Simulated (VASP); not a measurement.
The system is Ho2O.

```xyz
6
Lattice="-3.7548 3.7548 2.2075 3.7548 -3.7548 2.2075 3.7548 3.7548 -2.2075" Properties=species:S:1:pos:R:3 pbc="T T T"
Ho    3.2914    1.8774    0.5519
Ho    1.8774    3.2914   -0.5519
Ho    0.4634    1.8774    2.7593
Ho    1.8774    0.4634    1.6556
O     0.0000    3.7548    1.1037
O     0.0000    0.0000    0.0000
```

The cell was generated, and may not be a known phase.

- Program: VASP 6.6.1
- Task: relaxation of cell and atoms
- Functional: PBE
- Potentials or basis: VASP PAW PBE potentials, release 64 (Ho_3, O), 4f in core
- Cutoff: 600 eV
- k mesh: 4 × 4 × 4
- Occupations: gaussian, width 0.2 eV
- Spin: no spin polarisation

At the start: pressure 14.5 GPa; volume 20.75 Å³/atom.

Task: How do energy, volume and symmetry change on relaxing?

Result: Over 15 steps the energy falls by 1792.3 meV/atom and the volume is 18.63 Å³/atom (-10.2 %); space group I4_122 (No. 98, to 0.1 Å) before, I4_1/amd (No. 141, to 0.1 Å).

Step by step:
| step | energy change (eV) | largest force (eV/Å) | pressure (GPa) | volume (Å³) |
| --- | --- | --- | --- | --- |
| 1 | 0.0000 | 9.4435 | 14.55 | 124.49 |
| 2 | -7.7300 | 0.0901 | -9.57 | 160.18 |
| 3 | -7.7993 | 0.8570 | -8.27 | 154.11 |
| 4 | -9.3473 | 0.1027 | -3.17 | 129.57 |
| 5 | -9.6555 | 0.2334 | 0.61 | 119.47 |
| 6 | -9.4196 | 1.2898 | 14.52 | 100.47 |
| 7 | -9.7196 | 0.3707 | 2.62 | 115.28 |
| 8 | -10.4379 | 0.4858 | 0.61 | 113.98 |
| 9 | -10.6572 | 0.5034 | -0.01 | 112.83 |
| 10 | -10.3198 | 0.6483 | 1.50 | 109.50 |
| 11 | -10.6969 | 0.5210 | -0.10 | 112.29 |
| 12 | -10.7037 | 0.5384 | 0.03 | 111.93 |
| 13 | -10.7034 | 0.5328 | -0.08 | 112.03 |
| 14 | -10.7493 | 0.1550 | -0.10 | 111.85 |
| 15 | -10.7536 | 0.0037 | -0.07 | 111.77 |

Final structure:
```
Ho O
1.0
    -4.30044    4.30044    1.51087
     4.30044   -4.30044    1.51087
     4.30044    4.30044   -1.51087
Ho O
4 2
Direct
  0.37500 0.62497 0.74997
  0.37497 0.12500 0.74997
  0.87500 0.62503 0.25003
  0.37503 0.62500 0.25003
  0.75000 0.25000 0.50000
  0.00000 0.00000 0.00000
```

Caveat: the k points lie up to 0.55 Å⁻¹ apart in the final cell, too coarse for converged energies and pressures of a metal; the highest band is partly filled, so the run has too few bands; the run has no spin polarisation.

Time and hardware: the PBE cell relaxation behind this (6 atoms in its input) took 25 min on one MPI rank of Intel Xeon Platinum 8259CL (Skylake/Cascade Lake). The command was `mpirun -np 1 vasp_std > vasp.out`. The host was shared with other jobs, which can slow a run.
